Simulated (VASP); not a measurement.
# Sn8S15 (a cell with a defect) in VASP: single point with PBE+D3(BJ)

Aim: the single point of Sn8S15 (a cell with a defect) with PBE+D3(BJ).

All numbers are computed with VASP 6.6.1; they aren't measurements. Logs are shortened: lines on timing, memory, paths and dates and some standing lists are left out, and cuts for length are marked.

### Step 1. The cell of the first run

The cell holds a defect, 23 atoms: a = 7.337 Å, b = 7.337 Å, c = 11.653 Å, α = 90.00°, β = 90.00°, γ = 120.00°.

### Step 2. Single point, PBE+D3(BJ) (atoms taken out, then relaxed in part)

INCAR

```
  PREC = Accurate
  ENCUT = 520
  EDIFF = 1E-6
  ISMEAR = 0
  SIGMA = 0.01
  LREAL = Auto
  LASPH = T
  NELM = 60
  ALGO = Normal
  ISIF = 2
  LWAVE = F
  LCHARG = F
  GGA = PE
  IVDW = 12
  NBANDS = 118
  NELECT = 200.0
```

KPOINTS

```
regular mesh
0
Gamma
  2 2 2
```

POSCAR

```
Sn8S15
1.0
   -3.6685056985      6.3540382577      0.0000000000
   -3.6685056986     -6.3540382577      0.0000000000
    0.0000000000      0.0000000000     11.6526799943
Sn S
8 15
Direct
    0.1919646668      0.3487944556      0.6170881507
    0.6553512604      0.3487387435      0.6170367312
    0.1675251042      0.8365295686      0.6355649798
    0.6551829054      0.8117951181      0.6174342259
    0.8325874429      0.1661893656      0.1231992231
    0.3328556780      0.1667691602      0.1243510780
    0.8320732202      0.6659027615      0.1243483137
    0.3327890632      0.6659159939      0.1243400775
    0.3376276761      0.1764303935      0.7561918593
    0.8272808214      0.6659373561      0.7563972659
    0.3371753514      0.6658861357      0.7564189876
    0.1648464411      0.3323614989      0.2501751135
    0.6664219476      0.3322969249      0.2501573897
    0.1659260869      0.8328564430      0.2524041959
    0.6665567311      0.8341388855      0.2501353319
    0.4992864780      0.4996581128      0.9980073798
   -0.0003609985      0.5003161777      0.9970231506
    0.4983748479      0.9990826255      0.9970968005
   -0.0003104566      0.9991072203      0.9971005385
    0.5080627908      0.0065160717      0.5059527566
   -0.0029600672      0.0066456773      0.5059854871
    0.5009008594      0.5032694040      0.4816918386
   -0.0024828451      0.4965176942      0.5056824760
```

Potentials or basis: VASP PAW PBE potentials, release 64 (Sn_d, S).

The run is started by

```console
cat potpaw_PBE.64/Sn_d/POTCAR potpaw_PBE.64/S/POTCAR > POTCAR
mpirun -np 1 vasp_std > vasp.out
```

OUTCAR:

```text
PREC = Accurate
   ENCUT = 520
   EDIFF = 1E-6
   ISMEAR = 0
   LREAL = Auto
   LASPH = T
   NELM = 60
   ISIF = 2
   GGA = PE
   IVDW = 12
   NELECT = 200.0
 IVDW          = 12

 ion  position               nearest neighbor table
   1  0.192  0.349  0.617-  22 2.52  21 2.54  23 2.54  11 2.59   9 2.59   4 3.40   2 3.40   3 3.68
                             3 3.68
   2  0.655  0.349  0.617-  22 2.52  20 2.54  23 2.54  10 2.59   9 2.59   4 3.40   1 3.40   3 3.68
                             3 3.68
   3  0.168  0.837  0.636-   9 2.58  10 2.58  11 2.58  23 2.64  20 2.64  21 2.64   4 3.68   1 3.68
                             2 3.68   4 3.68   2 3.68   1 3.68
   4  0.655  0.812  0.617-  22 2.52  21 2.54  20 2.54  10 2.59  11 2.59   1 3.40   2 3.40   3 3.68
                             3 3.68
   5  0.833  0.166  0.123-  15 2.58  13 2.58  12 2.58  19 2.58  18 2.58  17 2.58   8 3.67   7 3.67
                             6 3.67   6 3.67   7 3.67   8 3.67
   6  0.333  0.167  0.124-  13 2.58  16 2.58  12 2.58  19 2.58  18 2.58  14 2.59   7 3.66   8 3.66
                             5 3.67   5 3.67   8 3.67   7 3.67
   7  0.832  0.666  0.124-  16 2.58  13 2.58  15 2.58  19 2.58  17 2.59  14 2.59   6 3.66   8 3.66
                             5 3.67   5 3.67   8 3.67   6 3.67
   8  0.333  0.666  0.124-  16 2.58  12 2.58  15 2.58  18 2.58  17 2.58  14 2.59   6 3.66   7 3.66
                             5 3.67   5 3.67   7 3.67   6 3.67
   9  0.338  0.176  0.756-   3 2.58   2 2.59   1 2.59
  10  0.827  0.666  0.756-   3 2.58   2 2.59   4 2.59
  11  0.337  0.666  0.756-   3 2.58   1 2.59   4 2.59
  12  0.165  0.332  0.250-   8 2.58   6 2.58   5 2.58
  13  0.666  0.332  0.250-   6 2.58   7 2.58   5 2.58
  14  0.166  0.833  0.252-   8 2.59   7 2.59   6 2.59
  15  0.667  0.834  0.250-   5 2.58   7 2.58   8 2.58
  16  0.499  0.500  0.998-   8 2.58   7 2.58   6 2.58
  17  1.000  0.500  0.997-   5 2.58   8 2.58   7 2.59
  18  0.498  0.999  0.997-   5 2.58   8 2.58   6 2.58
  19  1.000  0.999  0.997-   5 2.58   6 2.58   7 2.58
  20  0.508  0.007  0.506-   2 2.54   4 2.54   3 2.64
  21  0.997  0.007  0.506-   1 2.54   4 2.54   3 2.64
  22  0.501  0.503  0.482-   2 2.52   1 2.52   4 2.52
  23  0.998  0.497  0.506-   2 2.54   1 2.54   3 2.64

  LATTYP: Found a hexagonal cell.
 ALAT       =     7.3370113970
 C/A-ratio  =     1.5882052465

  Lattice vectors:

 A1 = (  -3.6685056985,   6.3540382577,   0.0000000000)
 A2 = (  -3.6685056986,  -6.3540382577,   0.0000000000)
 A3 = (   0.0000000000,   0.0000000000,  11.6526799943)

Analysis of symmetry for initial positions (statically):
=====================================================================
 Subroutine PRICEL returns:
 Original cell was already a primitive cell.

 Routine SETGRP: Setting up the symmetry group for a
 hexagonal supercell.

 Subroutine GETGRP returns: Found  1 space group operations
 (whereof  1 operations were pure point group operations)
 out of a pool of 24 trial point group operations.

The static configuration has the point symmetry C_1 .

Analysis of symmetry for dynamics (positions and initial velocities):
=====================================================================
 Subroutine PRICEL returns:
 Original cell was already a primitive cell.

 Routine SETGRP: Setting up the symmetry group for a
 hexagonal supercell.

 Subroutine GETGRP returns: Found  1 space group operations
 (whereof  1 operations were pure point group operations)
 out of a pool of 24 trial point group operations.

The dynamic configuration has the point symmetry C_1 .

 Subroutine INISYM returns: Found  1 space group operations
 (whereof  1 operations are pure point group operations),
 and found     1 'primitive' translations

----------------------------------------------------------------------------------------

                                     Primitive cell

  volume of cell :     543.2439

  direct lattice vectors                    reciprocal lattice vectors
    -3.668505699  6.354038258  0.000000000    -0.136295277  0.078690115  0.000000000
    -3.668505699 -6.354038258  0.000000000    -0.136295277 -0.078690115  0.000000000
     0.000000000  0.000000000 11.652679994     0.000000000  0.000000000  0.085817168

  length of vectors
     7.337011397  7.337011397 11.652679994     0.157380230  0.157380230  0.085817168

  position of ions in fractional coordinates (direct lattice)
     0.191964667  0.348794456  0.617088151
     0.655351260  0.348738744  0.617036731
     0.167525104  0.836529569  0.635564980
     0.655182905  0.811795118  0.617434226
     0.832587443  0.166189366  0.123199223
     0.332855678  0.166769160  0.124351078
[... 15 lines left out ...]
     0.500900859  0.503269404  0.481691839
     0.997517155  0.496517694  0.505682476

  ion indices of the primitive-cell ions
   primitive index   ion index
                 1           1
                 2           2
                 3           3
                 4           4
                 5           5
                 6           6
[... 15 lines left out ...]
                22          22
                23          23

----------------------------------------------------------------------------------------

 KPOINTS: regular mesh

Automatic generation of k-mesh.
 Grid dimensions read from file:
 generate k-points for:    2    2    2

 Generating k-lattice:

  Cartesian coordinates                     Fractional coordinates (reciprocal lattice)
    -0.068147638  0.039345057  0.000000000     0.500000000  0.000000000  0.000000000
    -0.068147638 -0.039345057  0.000000000    -0.000000000  0.500000000  0.000000000
     0.000000000  0.000000000  0.042908584     0.000000000  0.000000000  0.500000000

  Length of vectors
     0.078690115  0.078690115  0.042908584

  Shift w.r.t. Gamma in fractional coordinates (k-lattice)
     0.000000000  0.000000000  0.000000000

 Subroutine IBZKPT returns following result:
 ===========================================

 Found      8 irreducible k-points:

 Following reciprocal coordinates:
            Coordinates               Weight
  0.000000  0.000000  0.000000      1.000000
  0.500000  0.000000  0.000000      1.000000
  0.000000  0.500000  0.000000      1.000000
  0.500000  0.500000  0.000000      1.000000
  0.000000  0.000000  0.500000      1.000000
  0.500000  0.000000  0.500000      1.000000
  0.000000  0.500000  0.500000      1.000000
  0.500000  0.500000  0.500000      1.000000
   k-points           NKPTS =      8   k-points in BZ     NKDIM =      8   number of bands    NBANDS=    118
   number of dos      NEDOS =    301   number of ions     NIONS =     23
   total plane-waves  NPLWV = 282240
   dimension x,y,z NGX =    56 NGY =   56 NGZ =   90
   dimension x,y,z NGXF=   112 NGYF=  112 NGZF=  180
   ions per type =               8  15
   NGX,Y,Z   is equivalent  to a cutoff of  12.69, 12.69, 12.84 a.u.
   NGXF,Y,Z  is equivalent  to a cutoff of  25.38, 25.38, 25.68 a.u.
 SYSTEM =  unknown system
   PREC   = accura    normal or accurate (medium, high low for compatibility)
   ISTART =      0    job   : 0-new  1-cont  2-samecut
   ICHARG =      2    charge: 1-file 2-atom 10-const
   ISPIN  =      1    spin polarized calculation?
   LNONCOLLINEAR =      F non collinear calculations
   LSORBIT =      F    spin-orbit coupling
   LASPH  =      T    aspherical Exc in radial PAW
   ENCUT  =  520.0 eV  38.22 Ry    6.18 a.u.  13.64 13.64 21.67*2*pi/ulx,y,z
   NELM   =     60;   NELMIN=  2; NELMDL= -5     # of ELM steps
   EDIFF  = 0.1E-05   stopping-criterion for ELM
   LREAL  =      T    real-space projection
   EDIFFG = 0.1E-04   stopping-criterion for IOM
   NSW    =      0    number of steps for IOM
   IBRION =     -1    ionic relax: 0-MD 1-quasi-New 2-CG
   NFREE  =      0    steps in history (QN), initial steepest desc. (CG)
   ISIF   =      2    stress and relaxation
   ISYM   =      2    0-nonsym 1-usesym 2-fastsym
   POTIM  = 0.5000    time-step for ionic-motion
   TEBEG  =    0.0;   TEEND  =   0.0 temperature during run
   PSTRESS=    0.0 pullay stress
   NELECT =     200.0000    total number of electrons
   NUPDOWN=      -1.0000    fix difference up-down
   EMIN   =  10.00;   EMAX   =-10.00  energy-range for DOS
   EFERMI =   0.00;   METHOD = LEGACY
   ISMEAR =     0;   SIGMA  =   0.01  broadening in eV -4-tet -1-fermi 0-gaus
   EFERMI_NEDOS =   21; number of points for ismear=-14 and -15
   IALGO  =     38    algorithm
   IMIX   =      4    mixing-type and parameters
     AMIX     =   0.40;   BMIX     =  1.00
     AMIX_MAG =   1.60;   BMIX_MAG =  1.00
  volume/ion in A,a.u.               =      23.62       159.39
  Fermi-wavevector in a.u.,A,eV,Ry     =   1.173329  2.217271 18.731160  1.376701
  Thomas-Fermi vector in A             =   2.309744
   LORBIT       =      0    0 simple, 1 ext, 2 COOP (PROOUT), +10 PAW based schemes
   GGA     = PE    functional components
   LHFCALC =     F    Hartree Fock is set to
   AEXX    =    0.0000 exact exchange contribution
   IVDW    =    12    specifies the selected vdW correction
   LEPSILON=     F    determine dielectric tensor
   LRPA    =     F    only Hartree local field effects (RPA)
 non-spin polarized calculation
 Gauss-broadening in eV      SIGMA  =   0.01
  energy-cutoff  :      520.00
  volume of cell :      543.24
 maximum number of plane-waves:     14708
 NGX is ok and might be reduce to    56
   NGX = 27   NGY = 27   NGZ = 43

 number of electron     199.9999983 magnetization

 Free energy of the ion-electron system (eV)
  ---------------------------------------------------
  ext. energy  EPLUGINS =         0.00000000
  ---------------------------------------------------
  free energy    TOTEN  =      -109.42836936 eV

  energy without entropy =     -109.42836816  energy(sigma->0) =     -109.42836876

 E-fermi :   4.7548     XC(G=0):  -9.3258

 val. band max:        4.7262484623   @ k =   0.5000   0.0000   0.0000
 cond. band min:       4.7814165162   @ k =   0.0000   0.0000   0.0000
 fundamental gap:      0.0551680539
 Fermi energy:         4.7547666138

 k-point     1 :       0.0000    0.0000    0.0000
  band No.  band energies     occupation
      1     -17.3919      2.00000
      2     -17.3088      2.00000
      3     -17.3085      2.00000
      4     -17.2909      2.00000
      5     -17.2902      2.00000
      6     -17.2726      2.00000
[... 104 lines left out ...]
    111       8.3982      0.00000
    112       8.4030      0.00000

 k-point     2 :       0.5000    0.0000    0.0000
  band No.  band energies     occupation
      1     -17.3826      2.00000
      2     -17.3105      2.00000
      3     -17.3008      2.00000
      4     -17.2884      2.00000
      5     -17.2610      2.00000
      6     -17.2572      2.00000
[... 682 lines left out ...]
 k-point     8 :       0.5000    0.5000    0.5000
  band No.  band energies     occupation
      1     -17.3826      2.00000
      2     -17.3104      2.00000
      3     -17.3009      2.00000
      4     -17.2886      2.00000
      5     -17.2608      2.00000
      6     -17.2572      2.00000
[... 104 lines left out ...]
    111       8.6272      0.00000
    112       8.8098      0.00000
 [bands above 112 left out]

------------------------ aborting loop because EDIFF is reached ----------------------------------------

 Edisp (eV)   -7.24351

 E8    (eV) :    -2.9689

  FORCE on cell =-STRESS in cart. coord.  units (eV):
  Direction    XX          YY          ZZ          XY          YZ          ZX
  --------------------------------------------------------------------------------------
  -------------------------------------------------------------------------------------
  Total     -16.94659   -16.95509   -27.80224     0.01096    -0.00259    -0.00781
  in kB     -49.98021   -50.00529   -81.99655     0.03232    -0.00763    -0.02303
  external pressure =      -60.66 kB  Pullay stress =        0.00 kB

 VOLUME and BASIS-vectors are now :
 -----------------------------------------------------------------------------
  energy-cutoff  :      520.00
  volume of cell :      543.24
      direct lattice vectors                 reciprocal lattice vectors
    -3.668505699  6.354038258  0.000000000    -0.136295277  0.078690115  0.000000000
    -3.668505699 -6.354038258  0.000000000    -0.136295277 -0.078690115  0.000000000
     0.000000000  0.000000000 11.652679994     0.000000000  0.000000000  0.085817168

 POSITION                                       TOTAL-FORCE (eV/Angst)
 -----------------------------------------------------------------------------------
     -1.98378     -0.99650      7.19073        -0.016433      0.010897     -0.011164
     -3.68351      1.94823      7.19013         0.005516     -0.019784     -0.015613
     -3.68338     -4.25088      7.40604         0.000185      0.003588      0.016514
     -5.38162     -0.99512      7.19476         0.017547      0.006986     -0.020098
     -3.66402      4.23432      1.43560         0.007384     -0.003473     -0.003989
     -1.83288      1.05532      1.44902        -0.004116     -0.001445      0.008349
[... 15 lines left out ...]
     -3.68380     -0.01505      5.61300         0.000637      0.000451      0.030825
     -5.48088      3.18337      5.89256         0.007580      0.005119      0.012145
 -----------------------------------------------------------------------------------
    total drift:                                0.018684     -0.009088      0.015832

  FREE ENERGIE OF THE ION-ELECTRON SYSTEM (eV)
  ---------------------------------------------------
  free  energy   TOTEN  =      -116.6718763443 eV

  energy  without entropy=     -116.6718751463  energy(sigma->0) =     -116.67187575
```

Run time: 25 min. Hardware: 1 thread of Intel Xeon 8259CL, shared host; peak memory 0.75 GiB.

What came out:

- Free energy: -116.6719 eV
- Largest force: 0.031 eV/Å
- Dispersion energy per atom: -0.315 eV

Forces in eV/Å, atoms in the order of the input:
```
Sn  -0.016  0.011 -0.011
Sn   0.006 -0.020 -0.016
Sn   0.000  0.004  0.017
Sn   0.018  0.007 -0.020
Sn   0.007 -0.003 -0.004
Sn  -0.004 -0.001  0.008
Sn   0.002 -0.001  0.008
Sn  -0.001  0.004  0.009
S    0.005  0.000 -0.012
S   -0.003  0.001 -0.016
S   -0.001  0.000 -0.017
S   -0.001  0.000 -0.008
S   -0.004  0.000 -0.007
S   -0.002 -0.002 -0.011
S   -0.002  0.000 -0.007
S    0.000  0.001  0.009
S    0.000 -0.001  0.005
S   -0.003 -0.003  0.004
S   -0.003  0.001  0.004
S   -0.005  0.002  0.010
S   -0.001 -0.004  0.011
S    0.001  0.000  0.031
S    0.008  0.005  0.012
```

Caveat: the k points lie up to 0.49 Å⁻¹ apart; the cell carries a net charge on a neutralising background, which shifts energy and pressure; the cell differs from its parent crystal (atoms taken out, then relaxed in part); the cell is charged against a uniform background, so pressure and absolute levels hang on convention; spin-orbit coupling is left out, which moves the levels of the heavy elements.
